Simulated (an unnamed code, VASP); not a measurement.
## One calculation of Cr, two programs

```
Cr
1.0
     2.62086    0.00000    0.00000
    -1.31043    2.26973    0.00000
     0.00000    0.00000    8.17085
Cr
4
Direct
  0.33333 0.66667 0.37716
  0.66667 0.33333 0.87716
  0.66667 0.33333 0.62284
  0.33333 0.66667 0.12284
```

Alike in both runs: functional PBE; k mesh 21 × 21 × 6; occupations gaussian, width 0.1 eV; no spin polarisation.

The unnamed code relaxed the structure, and its values are those at the end. VASP's run is a single point on that final structure, the one shown.

|  | VASP | unnamed code |
| --- | --- | --- |
| version | VASP 6.6.1 | unnamed code |
| potentials or method | VASP PAW PBE potentials, release 64 (Cr_sv) | scalar-relativistic, plane waves, PAW |
| plane-wave cutoff (eV) | 700 | 420 |
| valence electrons in the cell | 56 | 56 |

|  | VASP | unnamed code | unnamed code less VASP |
| --- | --- | --- | --- |
| gap on the k mesh at the Fermi level (eV) | none | none | - |
| pressure (GPa) | -0.8 | 0.0 | +0.78 |
| rms of the force components (eV/Å) | 0.029 | 0.000 | -0.0288 |

A gap of «none» marks a metal or a gap that the smearing closes.
